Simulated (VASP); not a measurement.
# Al5As in VASP: a series of runs, part 2 of 2

VASP 6.6.1.

### Step 4. Single point, PBE

This run uses another cell than the first one, of 20.65 Å³/atom.

Contents of INCAR:

```
PREC = Accurate
ENCUT = 500
EDIFF = 1E-6
ISMEAR = 0
SIGMA = 0.2
LREAL = F
LASPH = T
NELM = 120
ALGO = Normal
ISIF = 2
LWAVE = F
LCHARG = F
GGA = PE
NBANDS = 19
GGA_COMPAT = F
```

Contents of KPOINTS:

```
Automatic mesh
0
Gamma
  4 4 4
```

Contents of POSCAR:

```
Al5As
1.0
   -2.4356030400      2.4356030400      5.2207355069
    2.4356030400     -2.4356030400      5.2207355069
    2.4356030400      2.4356030400     -5.2207355069
Al As
5 1
Direct
    0.1274296280      0.6274296280      0.5000000000
    0.6274296280      0.1274296280      0.5000000000
    0.8725703720      0.3725703720      0.5000000000
    0.3725703720      0.8725703720      0.5000000000
    0.0000000000      0.0000000000      0.0000000000
    0.5000000000      0.5000000000      0.0000000000
```

Potentials or basis: VASP PAW PBE potentials, release 64 (Al, As).

Launch:

```bash
$ cat potpaw_PBE.64/Al/POTCAR potpaw_PBE.64/As/POTCAR > POTCAR
$ mpirun -np 1 vasp_std > vasp.out
```

OUTCAR:

```text
PREC = Accurate
   ENCUT = 500
   EDIFF = 1E-6
   ISMEAR = 0
   LREAL = F
   LASPH = T
   NELM = 120
   ISIF = 2
   GGA = PE

 ion  position               nearest neighbor table
   1  0.127  0.627  0.500-   4 2.56   3 2.66   5 2.78   6 2.78   5 2.78   6 2.78
   2  0.627  0.127  0.500-   3 2.56   4 2.66   5 2.78   6 2.78   6 2.78   5 2.78
   3  0.873  0.373  0.500-   2 2.56   1 2.66   6 2.78   5 2.78   5 2.78   6 2.78
   4  0.373  0.873  0.500-   1 2.56   2 2.66   5 2.78   6 2.78   5 2.78   6 2.78
   5  0.000  0.000  0.000-   2 2.78   1 2.78   3 2.78   4 2.78   1 2.78   2 2.78   3 2.78   4 2.78

   6  0.500  0.500  0.000-   1 2.78   2 2.78   3 2.78   4 2.78   1 2.78   2 2.78   4 2.78   3 2.78

  LATTYP: Found a body centered tetragonal cell.
 ALAT       =     4.8712060800
 C/A-ratio  =     2.1435083719

  Lattice vectors:

 A1 = (  -2.4356030400,   2.4356030400,   5.2207355069)
 A2 = (   2.4356030400,  -2.4356030400,   5.2207355069)
 A3 = (   2.4356030400,   2.4356030400,  -5.2207355069)

Analysis of symmetry for initial positions (statically):
=====================================================================
 Subroutine PRICEL returns:
 Original cell was already a primitive cell.

 Routine SETGRP: Setting up the symmetry group for a
 body centered tetragonal supercell.

 Subroutine GETGRP returns: Found 16 space group operations
 (whereof 16 operations were pure point group operations)
 out of a pool of 16 trial point group operations.

The static configuration has the point symmetry D_4h.

Analysis of symmetry for dynamics (positions and initial velocities):
=====================================================================
 Subroutine PRICEL returns:
 Original cell was already a primitive cell.

 Routine SETGRP: Setting up the symmetry group for a
 body centered tetragonal supercell.

 Subroutine GETGRP returns: Found 16 space group operations
 (whereof 16 operations were pure point group operations)
 out of a pool of 16 trial point group operations.

The dynamic configuration has the point symmetry D_4h.

[... 118 lines left out ...]
   LORBIT       =      0    0 simple, 1 ext, 2 COOP (PROOUT), +10 PAW based schemes
   GGA     = PE    functional components
   LHFCALC =     F    Hartree Fock is set to
   AEXX    =    0.0000 exact exchange contribution
   IVDW    =     0    specifies the selected vdW correction
   LEPSILON=     F    determine dielectric tensor
   LRPA    =     F    only Hartree local field effects (RPA)
 non-spin polarized calculation
 Gauss-broadening in eV      SIGMA  =   0.20
  energy-cutoff  :      500.00
  volume of cell :      123.88
 maximum number of plane-waves:      3167
 NGX is ok and might be reduce to    48

 number of electron      20.0000000 magnetization

 Free energy of the ion-electron system (eV)
  ---------------------------------------------------
  ext. energy  EPLUGINS =         0.00000000
  ---------------------------------------------------
  free energy    TOTEN  =       -22.21319330 eV

  energy without entropy =      -22.16784937  energy(sigma->0) =      -22.19052133

 E-fermi :   5.4822     XC(G=0):  -9.3726

 val. band max:        5.3650022200   @ k =  -0.2500  -0.2500   0.2500
 cond. band min:       5.5504085930   @ k =  -0.2500  -0.2500   0.2500
 fundamental gap:      0.1854063730
 Fermi energy:         5.4821893665

 k-point     1 :       0.0000    0.0000    0.0000
  band No.  band energies     occupation
      1      -6.6636      2.00000
      2      -1.1180      2.00000
      3       0.6017      2.00000
      4       1.0855      2.00000
      5       1.0855      2.00000
      6       1.6204      2.00000
[... 263 lines left out ...]
      6       0.8203      2.00000
[... 11 lines left out ...]
     18       8.2641      0.00000
     19       9.2277      0.00000

------------------------ aborting loop because EDIFF is reached ----------------------------------------

  FORCE on cell =-STRESS in cart. coord.  units (eV):
  Direction    XX          YY          ZZ          XY          YZ          ZX
  --------------------------------------------------------------------------------------
  -------------------------------------------------------------------------------------
  Total        0.2025640      0.2025640      0.5556704      0.0000000      0.0000000      0.0000000
  in kB        2.6197999      2.6197999      7.1865941      0.0000000      0.0000000      0.0000000
  external PRESSURE =       4.1420646 kB  Pullay stress =       0.0000000 kB

 VOLUME and BASIS-vectors are now :
 -----------------------------------------------------------------------------
  energy-cutoff  :      500.00
  volume of cell :      123.88
      direct lattice vectors                 reciprocal lattice vectors
    -2.435603040  2.435603040  5.220735507     0.000000000  0.205287968  0.095771946
     2.435603040 -2.435603040  5.220735507     0.205287968  0.000000000  0.095771946
     2.435603040  2.435603040 -5.220735507     0.205287968  0.205287968  0.000000000

 POSITION                                       TOTAL-FORCE (eV/Angst)
 -----------------------------------------------------------------------------------
      2.43560      0.00000      1.33055         0.000000     -0.000000     -0.034964
      0.00000      2.43560      1.33055        -0.000000      0.000000     -0.034964
     -0.00000      2.43560      3.89018        -0.000000      0.000000      0.034964
      2.43560     -0.00000      3.89018         0.000000     -0.000000      0.034964
      0.00000      0.00000      0.00000         0.000000      0.000000      0.000000
      0.00000      0.00000      5.22074         0.000000      0.000000      0.000000
 -----------------------------------------------------------------------------------
    total drift:                                0.000000     -0.000000     -0.000000

  FREE ENERGIE OF THE ION-ELECTRON SYSTEM (eV)
  ---------------------------------------------------
  free  energy   TOTEN  =       -22.2131932953 eV

  energy  without entropy=      -22.1678493733  energy(sigma->0) =      -22.19052133
```

OSZICAR:

```text
N       E                     dE             d eps       ncg     rms          rms(c)
DAV:   1     0.275787653180E+02    0.27579E+02   -0.64390E+03   494   0.774E+02
DAV:   2    -0.197568921258E+02   -0.47336E+02   -0.45108E+02   641   0.112E+02
DAV:   3    -0.224601660788E+02   -0.27033E+01   -0.26732E+01   635   0.236E+01
DAV:   4    -0.224980274466E+02   -0.37861E-01   -0.37825E-01   620   0.330E+00
DAV:   5    -0.224988990031E+02   -0.87156E-03   -0.87153E-03   676   0.519E-01    0.382E+00
DAV:   6    -0.222739204858E+02    0.22498E+00   -0.26470E-01   565   0.197E+00    0.224E+00
DAV:   7    -0.222141194128E+02    0.59801E-01   -0.17478E-01   551   0.163E+00    0.520E-01
DAV:   8    -0.222130407339E+02    0.10787E-02   -0.15412E-02   567   0.615E-01    0.148E-01
DAV:   9    -0.222131399352E+02   -0.99201E-04   -0.93524E-04   590   0.163E-01    0.896E-02
DAV:  10    -0.222131876769E+02   -0.47742E-04   -0.14556E-04   588   0.548E-02    0.268E-02
DAV:  11    -0.222131927933E+02   -0.51164E-05   -0.31068E-05   577   0.283E-02    0.683E-03
DAV:  12    -0.222131932953E+02   -0.50205E-06   -0.48716E-06   588   0.110E-02
   1 F= -.22213193E+02 E0= -.22190521E+02  d E =-.453439E-01
```

Wall time 67 s (1 thread of Intel Xeon 8481C, shared host); peak memory 0.31 GiB.

Results:

| Quantity | Value |
| --- | --- |
| Free energy | -22.2132 eV |
| Pressure | 0.4 GPa |
| Largest force | 0.035 eV/Å |
| Band gap on the k mesh | zero (bands 10 and 11 overlap by 1.83 eV) |

Forces on the atoms (eV/Å):
```
Al   0.000  0.000 -0.035
Al   0.000  0.000 -0.035
Al   0.000  0.000  0.035
Al   0.000  0.000  0.035
Al   0.000  0.000  0.000
As   0.000  0.000  0.000
```

### Step 5. Single point, PBE

This run uses another cell than the first one, of 19.55 Å³/atom.

Contents of INCAR:

```
ALGO = Normal ; EDIFF = 1E-6
ENCUT = 500 ; GGA = PE
GGA_COMPAT = False ; ISIF = 2
ISMEAR = 0 ; LASPH = True
LCHARG = False ; LREAL = False
LWAVE = False ; NBANDS = 19
NELM = 120 ; PREC = Accurate
SIGMA = 0.2
```

Contents of KPOINTS:

```
k-points
0
Gamma
  5 5 5
```

Contents of POSCAR:

```
Al5As
1.0
   -2.7676436976      2.7676436976      3.8280392464
    2.7676436976     -2.7676436976      3.8280392464
    2.7676436976      2.7676436976     -3.8280392464
Al As
5 1
Direct
    0.5000000000      0.5000000000      0.5000000000
    0.0000000000      0.0000000000      0.5000000000
    0.5000000000      0.0000000000      0.0000000000
    0.0000000000      0.5000000000      0.0000000000
    0.0000000000      0.0000000000      0.0000000000
    0.5000000000      0.5000000000      0.0000000000
```

Launch:

```bash
$ cat potpaw_PBE.64/Al/POTCAR potpaw_PBE.64/As/POTCAR > POTCAR
$ mpirun -np 1 vasp_std > vasp.out
```

Wall time 29 s (1 thread of Intel Xeon 8481C, shared host); peak memory 0.24 GiB.

The run converged. Its results:

```
Free energy            : -22.8606 eV
Pressure               : 0.4 GPa
Band gap on the k mesh : zero (bands 10 and 11 overlap by 2.66 eV)
```

Stress tensor (GPa, compression positive):
```
 0.67  0.00  0.00
 0.00  0.67  0.00
 0.00  0.00 -0.06
```

Levels at points of the mesh, in eV from the Fermi level:
```tsv
k point	band 7	band 8	band 9	band 10	band 11	band 12	band 13	band 14
(0.00, 0.00, 0.00)	-3.28	-2.11	-1.64	-1.51	-1.51	-0.56	0.13	1.72
```

### Step 6. Single point, PBE

This run uses another cell than the first one, of 23.38 Å³/atom.

Contents of INCAR:

```
SYSTEM = Al5As
ALGO = Normal
EDIFF = 1E-6
ENCUT = 500
GGA = PE
GGA_COMPAT = .False.
ISIF = 2
ISMEAR = 0
LASPH = .True.
LCHARG = .False.
LREAL = .False.
LWAVE = .False.
NBANDS = 19
NELM = 120
PREC = Accurate
SIGMA = 0.2
```

Contents of KPOINTS:

```
k-points
0
Gamma
  4 4 4
  0 0 0
```

Contents of POSCAR:

```
Al5As
1.0
   -3.7500572789      3.7500572789      2.4934345596
    3.7500572789     -3.7500572789      2.4934345596
    3.7500572789      3.7500572789     -2.4934345596
Al As
5 1
Direct
    0.5000000000      0.8330413246      0.3330413246
    0.5000000000      0.1669586754      0.6669586754
    0.8330413246      0.5000000000      0.3330413246
    0.1669586754      0.5000000000      0.6669586754
    0.0000000000      0.0000000000      0.0000000000
    0.5000000000      0.5000000000      0.0000000000
```

Potentials or basis: VASP PAW PBE potentials, release 64 (Al, As).

Launch:

```bash
$ cat potpaw_PBE.64/Al/POTCAR potpaw_PBE.64/As/POTCAR > POTCAR
$ mpirun -np 1 vasp_std > vasp.out
```

Run time: 39 s. Hardware: 1 thread of Intel Xeon 8481C, shared host; peak memory 0.3 GiB.

It converged, with:

```yaml
Free_energy: -20.4184 eV
Pressure: 0.3 GPa
Largest_force: 0.012 eV/Å
Band_gap_on_the_k_mesh: zero (bands 10 and 11 overlap by 1.89 eV)
```

Forces on the atoms (eV/Å):
```
Al   0.012  0.000  0.000
Al  -0.012  0.000  0.000
Al   0.000  0.012  0.000
Al   0.000 -0.012  0.000
Al   0.000  0.000  0.000
As   0.000  0.000  0.000
```

Stress tensor (GPa, compression positive):
```
0.44 0.00 0.00
0.00 0.44 0.00
0.00 0.00 0.03
```

Levels at points of the mesh, in eV from the Fermi level:
| k point | band 7 | band 8 | band 9 | band 10 | band 11 | band 12 | band 13 | band 14 |
| --- | --- | --- | --- | --- | --- | --- | --- | --- |
| (0.00, 0.00, 0.00) | -1.90 | -1.74 | -1.51 | -0.81 | -0.81 | 0.71 | 0.73 | 0.73 |
| (0.50, 0.00, 0.00) | -2.49 | -2.02 | -0.64 | 0.54 | 0.91 | 1.68 | 1.74 | 2.50 |
| (0.50, 0.50, 0.00) | -2.56 | -2.15 | -2.15 | -1.72 | 1.10 | 1.87 | 2.41 | 2.51 |
| (0.50, 0.50, 0.50) | -1.45 | -1.09 | -0.51 | -0.51 | 1.66 | 2.02 | 2.02 | 2.14 |

Caveat: the k points lie up to 0.38 Å⁻¹ apart, too coarse for converged energies and pressures of a metal.

### Step 7. Overview

```csv
task,cell,k mesh,gap on the mesh (eV),pressure (GPa),largest force (eV/Å)
single point,"a = 5.523, b = 5.457, c = 5.543 Å, angles 60.3, 59.1, 60.6°, 6 atoms, atomic positions A",4 × 4 × 4,none,0.1,-
relaxation of cell and atoms,"relaxed from a = 5.415 Å, angles 119.0, 119.0, 91.7°, 6 atoms, atomic positions B",4 × 4 × 4,none,-0.5,-
single point,"a = 6.255 Å, angles 134.2, 134.2, 66.8°, 6 atoms, atomic positions C",4 × 4 × 4,none,0.4,0.03
single point,"a = 5.475 Å, angles 119.3, 119.3, 91.3°, 6 atoms, atomic positions B",5 × 5 × 5,none,0.4,-
single point,"a = 5.860 Å, angles 100.4, 100.4, 129.6°, 6 atoms, atomic positions D",4 × 4 × 4,none,0.3,0.01
```

Alike in all rows: level PBE; potentials or basis VASP PAW PBE potentials, release 64 (Al, As); no spin polarisation; cutoff (eV) 500; smearing gaussian 0.2 eV.

Caveats: some runs use coarse meshes.

Total energies depend on the potentials used, so only differences within one code and one set of settings carry meaning.

The gap in the log of VASP goes by the Fermi energy; the results here count the filled bands.